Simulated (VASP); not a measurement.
Set up this calculation in VASP 6.6.1, as the native input.

```
Task                   : electric field gradients
Functional             : PBE
Potentials or basis    : VASP PAW PBE potentials, release 64 (P)
Cutoff                 : 400 eV
k mesh                 : 12 × 12 × 1
Occupations            : fermi-dirac, width 0.03 eV
Spin                   : no spin polarisation
Dipole correction      : yes
Further INCAR settings : ALGO = Normal; EDIFF = 1e-08; NBANDS = 12; NELMDL = -8
```

The structure of P lies in POSCAR:

```
P
1.0
    3.9225536384      0.0000000000      0.0000000000
   -1.9612768192      3.3970310986      0.0000000000
    0.0000000000      0.0000000000     16.0000000000
P
2
Direct
    0.3333333333      0.6666666667      0.5000000000
    0.6666666667      0.3333333333      0.5000000000
```

These files were run (other wordings do the same):

INCAR

```
ALGO = Normal
DIPOL = 0.5 0.5 0.500
EDIFF = 1E-8
ENCUT = 400
GGA = PE
GGA_COMPAT = False
IDIPOL = 3
ISIF = 2
ISMEAR = -1
LASPH = True
LCHARG = False
LDIPOL = True
LEFG = True
LREAL = False
LWAVE = False
NBANDS = 12
NELM = 120
NELMDL = -8
PREC = Accurate
SIGMA = 0.03
```

KPOINTS

```
k-points
0
Gamma
  12 12 1
```

Potentials or basis: VASP PAW PBE potentials, release 64 (P).

The run is started by

```sh
$ cat potpaw_PBE.64/P/POTCAR > POTCAR
$ mpirun -np 1 vasp_std > vasp.out
```

Results of the run:

- Band gap on the k mesh: zero (bands 5 and 6 overlap by 0.54 eV)
- Largest electric field gradient by atom: P -75.1 V/Å²

Caveat: without QUAD_EFG the Cq values of the log hold for a quadrupole moment of 1 mb, not for the nuclei.

Run time: 53 s on 1 thread of Intel Xeon 8481C, on a shared host, peak memory 0.27 GiB.
